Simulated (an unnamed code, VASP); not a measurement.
# Two plane-wave programs on GePt

```
Ge Pt
1.0
     3.18807    0.00000    0.00000
     0.00000    3.18807    0.00000
     0.00000    0.00000    3.18948
Ge Pt
1 1
Direct
  0.00000 0.00000 0.00000
  0.50000 0.50000 0.50000
```

Alike in both runs: functional PBE; k mesh 14 × 14 × 14; occupations gaussian, width 0.1 eV; no spin polarisation.

The unnamed code relaxed the structure, and its values are those at the end. VASP's run is a single point on that final structure, the one shown.

```csv
,VASP,unnamed code
version,VASP 6.6.1,unnamed code
potentials or method,"VASP PAW PBE potentials, release 64 (Ge_d, Pt), cutoff 500 eV","scalar-relativistic, plane waves, PAW"
valence electrons in the cell,24,32
```

The unnamed code gave:

| Property | Result |
| --- | --- |
| gap on the k mesh at the Fermi level (eV) | none |
| pressure (GPa) | 0.1 |

Q: What did VASP give for the same quantities?

A: gap on the k mesh at the Fermi level (eV): none; pressure (GPa): 0.0.

A gap of «none» marks a metal or a gap that the smearing closes. The functional is the same, so the differences come from potentials, cutoffs and numerics. VASP's potentials hold 24 valence electrons a cell and the unnamed code's 32, so a difference there can come from the potentials and not from the codes.

Neither program's run includes spin-orbit coupling.

Time and hardware:

|  | unnamed code | VASP |
| --- | --- | --- |
| wall time | 44 s | not given |
| run on | 1 thread | 1 core |
| processor | not recorded | Intel Xeon 6975P-C |
| launch command | `dft run input.yaml --threads 1 --pin off --max-ram 1331MiB --backend cpu --events-out ev --progress --plain --runs-dir out` | `mpirun -np 1 vasp_std > vasp.out` |

Each run was timed once on a shared host, so it is rough. The unnamed code's time covers its whole relaxation, of 4 steps. The unnamed code was a development build. These times show the scale of the cost.
